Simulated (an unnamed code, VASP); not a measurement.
## Ir: VASP beside the unnamed code

```
Ir
1.0
     0.00000    1.90643    1.90643
     1.90643    0.00000    1.90643
     1.90643    1.90643    0.00000
Ir
1
Direct
  0.00000 0.00000 0.00000
```

Alike in both runs: functional LDA; k mesh 18 × 18 × 18; occupations fermi-dirac, width 0.15 eV; no spin polarisation.

The unnamed code relaxed the structure, and its values are those at the end. VASP's run is a single point on that final structure, the one shown.

```csv
,VASP,unnamed code
version,VASP 6.6.1,unnamed code
potentials or method,"VASP PAW LDA potentials, release 64 (Ir), cutoff 520 eV","scalar-relativistic, plane waves, PAW"
valence electrons in the cell,9,17
```

VASP gave:

| Item | Value |
| --- | --- |
| gap on the k mesh at the Fermi level (eV) | none |
| pressure (GPa) | 2.6 |

Estimate the unnamed code's values.

gap on the k mesh at the Fermi level (eV): none; pressure (GPa): 0.0.

LDA's correlation is that of Perdew and Zunger in VASP and of Perdew and Wang (1992) in the unnamed code. A gap of «none» marks a metal or a gap that the smearing closes. VASP's potentials hold 9 valence electrons a cell and the unnamed code's 17, so a difference there can come from the potentials and not from the codes.

Neither program's run includes spin-orbit coupling.

Time and hardware:

|  | VASP | unnamed code |
| --- | --- | --- |
| wall time | not given | 4 s |
| run on | 1 core | 4 threads |
| processor | Intel Xeon Platinum 8488C (Sapphire Rapids) | AMD EPYC 7R43 (Zen 3) |
| launch command | `mpirun -np 1 vasp_std > vasp.out` | `dft run input.yaml --threads 4 --pin off --max-ram 10240MiB --backend cpu --events-out ev --progress --plain --runs-dir out` |

Each time is that of a single run on a host shared with other jobs, which can slow it. The unnamed code's time covers its whole relaxation, of 4 steps. The unnamed code was a development build.
